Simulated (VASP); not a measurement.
Co, 1 atom in the cell. The structure is cubic, space group Fm-3m (No. 225). Conventional cell: a = 3.520 Å, b = 3.520 Å, c = 3.520 Å, α = 90.00°, β = 90.00°, γ = 90.00°. Within 3.3 Å of Co (site symmetry m-3m) lie 12 Co at 2.49 Å. This isn't the form of Co at room conditions, which is hcp.

```yaml
Program: VASP 6.6.1
Task: single point
Functional: PBE
Potentials_or_basis: VASP PAW PBE potentials, release 64 (Co)
Cutoff: 520 eV
k_mesh: 20 × 20 × 20
Occupations: gaussian, width 0.1 eV
Spin: collinear spin, ferromagnetic start
Starting_moments: "[1.94] μB"
Dipole_correction: no
Further_INCAR_settings: ALGO = Fast; EDIFF = 1e-06; NBANDS = 14
```

Potentials or basis: VASP PAW PBE potentials, release 64 (Co).

Run with:

```console
$ cat potpaw_PBE.64/Co/POTCAR > POTCAR
$ mpirun -np 1 vasp_std > vasp.out
```

Hardware: 1 thread of AMD EPYC 7R13 Processor (Zen 3) (shared host).

**Question.** How long does it take, and how much memory?

**Answer.** It took 68 s on 1 thread of AMD EPYC 7R13 Processor (Zen 3) (shared host), peak memory 0.14 GiB. Counts: scf iterations 13, k points 256.
